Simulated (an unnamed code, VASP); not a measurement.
One calculation of CdSe, two programs

```xyz
4
Lattice="4.3021 0.0000 0.0000 -2.1511 3.7258 0.0000 0.0000 0.0000 7.0215" Properties=species:S:1:pos:R:3 pbc="T T T"
Cd    0.0000    2.4838   -0.1299
Cd    2.1511    1.2419    3.3808
Se    0.0000    2.4838    2.7700
Se    2.1511    1.2419    6.2807
```

Change from the starting cell: polar distortion scaled by 0.70.

Alike in both runs: task single point; functional r2SCAN; k mesh 9 × 9 × 6; no spin polarisation.

```csv
,VASP,unnamed code
version,VASP 6.6.1,unnamed code
potentials or method,"VASP PAW PBE potentials, release 64 (Cd, Se)","scalar-relativistic, plane waves, PAW"
plane-wave cutoff (eV),520,500
occupations,"gaussian, width 0.01 eV",fixed
valence electrons in the cell,36,72
```

```tsv
	VASP	unnamed code	unnamed code less VASP
gap on the k mesh at the Fermi level (eV)	1.29	1.30	+0.008
least direct gap on the mesh (eV)	1.29	1.30	+0.008
pressure (GPa)	2.8	2.5	-0.30
traceless stress, the component that is largest in VASP (GPa)	-4.22	-4.08	+0.144
rms of the force components (eV/Å)	0.415	0.405	-0.0108
```

VASP's potentials were made for PBE, not for r2SCAN. Atom by atom the forces differ by 0.011 eV/Å (rms over components). VASP's potentials hold 36 valence electrons a cell and the unnamed code's 72, so a difference there can come from the potentials and not from the codes.

Time and hardware:

- unnamed code: 15 s of wall time on 4 threads of an Intel Xeon 6975P-C (Granite Rapids), started by `dft run input.yaml --threads 4 --pin off --max-ram 10240MiB --backend cpu --events-out ev --progress --plain --runs-dir out`.

Each run was timed once on a host shared with other jobs, which can slow it. A run may also have computed things that aren't shown. The unnamed code was a development build. These times show the scale of the cost.
